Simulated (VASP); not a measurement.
## Te: single point with PBE

The system is Te.

```
Te
1.0
     1.66723   -0.96257    2.72374
     0.00000    1.92515    2.72374
    -1.66723   -0.96257    2.72374
Te
2
Direct
  0.25000 0.25000 0.25000
  0.75000 0.75000 0.75000
```

This isn't the form of Te at room conditions, which is trigonal, of chains.

```json
{
  "Program": "VASP 6.6.1",
  "Task": "single point",
  "Functional": "PBE",
  "Potentials or basis": "VASP PAW PBE potentials, release 64 (Te)",
  "Cutoff": "520 eV",
  "k mesh": "12 × 12 × 12",
  "Occupations": "fermi-dirac, width 0.05 eV",
  "Spin": "no spin polarisation"
}
```

```yaml
Pressure: 326.5 GPa
Band_gap_on_the_k_mesh: zero (bands 6 and 7 overlap by 3.46 eV)
```

Levels at points of the mesh, in eV from the Fermi level:
```
           k point  band 4  band 5  band 6  band 7  band 8  band 9
(0.00, 0.00, 0.00)   -6.48   -0.39    1.52    1.53    1.53    1.81
(0.50, 0.00, 0.00)   -4.74   -4.73   -4.73   -1.49   -1.49    8.84
(0.50, 0.50, 0.00)  -11.09  -10.60   -3.56    8.01    8.01    8.59
(0.50, 0.50, 0.50)   -4.73   -4.73   -4.73   -1.48   -1.48    8.85
```

Run time: 35 s on 1 thread of Intel(R) Xeon(R) 6975P-C (Granite Rapids), on a shared host, peak memory 0.19 GiB.

Caveat: the cell stands under pressure; spin-orbit coupling is left out, which moves the levels of the heavy elements.
